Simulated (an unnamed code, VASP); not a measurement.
Two plane-wave programs on Hf

Contents of INCAR:

```
PREC = Accurate
ENCUT = 600
EDIFF = 1E-7
ISMEAR = 0
SIGMA = 0.1
LREAL = False
LASPH = True
NELM = 80
ALGO = Fast
ISIF = 3
LWAVE = False
LCHARG = False
GGA = PE
IBRION = 2
NSW = 100
EDIFFG = -0.01
```

File KPOINTS:

```
regular mesh
0
Gamma
  15 15 15
```

POSCAR

```
Hf
1.0
    1.5966419203      0.9218216425      7.7066976782
   -1.5966419203      0.9218216425      7.7066976782
    0.0000000000     -1.8436432850      7.7066976782
Hf
3
Direct
    0.0000000000      0.0000000000      0.0000000000
    0.2226716937      0.2226716937      0.2226716937
    0.7773283063      0.7773283063      0.7773283063
```

Input for the unnamed code:

```yaml
crystal:
  lattice:
    - [1.5966419203, 0.9218216425, 7.7066976782]
    - [-1.5966419203, 0.9218216425, 7.7066976782]
    - [0.0, -1.843643285, 7.7066976782]
  atoms:
    - { symbol: Hf, position: [0.0, 0.0, 0.0] }
    - { symbol: Hf, position: [0.2226716937, 0.2226716937, 0.2226716937] }
    - { symbol: Hf, position: [0.7773283063, 0.7773283063, 0.7773283063] }
basis:
  ecutwfc: 420
kpoints:
  mp_grid: { grid: [15, 15, 15] }
hamiltonian:
  xc: pbe
scf:
  occupations: { method: gaussian, width: 0.1 }
output:
  forces: true
  stress: true
  eigenvalues: true
relax:
  adjacent_minimum: "off"
  f_tol: 0.01
  max_steps: 80
  cell: { stress_tol: 0.05 }
```

Alike in both runs: task relaxation of cell and atoms; functional PBE; k mesh 15 × 15 × 15; occupations gaussian, width 0.1 eV; no spin polarisation.

|  | VASP | unnamed code |
| --- | --- | --- |
| version | VASP 6.6.1 | unnamed code |
| potentials or method | VASP PAW PBE potentials, release 64 (Hf_pv) | scalar-relativistic, plane waves, PAW |
| plane-wave cutoff (eV) | 600 | 420 |
| valence electrons in the cell | 30 | 78 |

VASP gave:

```
gap on the k mesh at the Fermi level, each at its own relaxed structure (eV)  : none
relaxed volume (Å³/atom)                                                      : 22.51
relaxed length of the cell vector where the two differ most in proportion (Å) : 7.874
```

Q: Which values does the unnamed code return?

A: gap on the k mesh at the Fermi level, each at its own relaxed structure (eV): none; relaxed volume (Å³/atom): 22.61; relaxed length of the cell vector where the two differ most in proportion (Å): 7.888.

A gap of «none» marks a metal or a gap that the smearing closes. VASP's potentials hold 30 valence electrons a cell and the unnamed code's 78, so a difference there can come from the potentials and not from the codes.

Neither program's run includes spin-orbit coupling.
